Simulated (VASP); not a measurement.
Write the native input for VASP 6.6.1 that does the following.

```yaml
Task: single point
Functional: PBEsol
Potentials_or_basis: VASP PAW PBE potentials, release 64 (Sr_sv)
Cutoff: 520 eV
k_mesh: 12 × 12 × 12
Occupations: gaussian, width 0.1 eV
Spin: no spin polarisation
Dipole_correction: no
Further_INCAR_settings: ALGO = Normal; EDIFF = 1e-06; NBANDS = 11
```

The structure of Sr lies in POSCAR:

```
Sr
1.0
    0.0000000000      2.9584257833      2.9584257833
    2.9584257833      0.0000000000      2.9584257833
    2.9584257833      2.9584257833      0.0000000000
Sr
1
Direct
    0.0000000000      0.0000000000      0.0000000000
```

One way to write it, as run:

INCAR

```
SYSTEM = Sr
PREC     = Accurate       ! precision mode
ENCUT    = 520            ! plane-wave cutoff, eV
EDIFF    = 1E-6           ! SCF threshold, eV
ISMEAR   = 0              ! smearing method
SIGMA    = 0.1            ! smearing width, eV
LREAL    = .FALSE.        ! projectors in reciprocal space
LASPH    = .TRUE.         ! aspherical terms in the spheres
NELM     = 100            ! most SCF steps
ALGO     = Normal         ! electronic algorithm
ISIF     = 2              ! what is computed and relaxed
LWAVE    = .FALSE.        ! write WAVECAR
LCHARG   = .TRUE.         ! write CHGCAR
GGA      = PS             ! functional
LELF     = .TRUE.         ! ELF
LVHAR    = .TRUE.       
NBANDS   = 11             ! bands
```

KPOINTS

```
regular mesh
0
G
  12 12 12
  0 0 0
```

Potentials or basis: VASP PAW PBE potentials, release 64 (Sr_sv).

Command:

```bash
$ cat potpaw_PBE.64/Sr_sv/POTCAR > POTCAR
$ mpirun -np 1 vasp_std > vasp.out
```

Results of the run:

```json
{
 "Pressure": "0.0 GPa",
 "Band gap on the k mesh": "zero (filled and empty bands overlap)"
}
```

Caveat: the PAW data sets were made with another functional, which shifts forces and pressure a little.

Run time: 24 s on 1 thread of Intel Xeon 8259CL (shared host), peak memory 0.19 GiB.
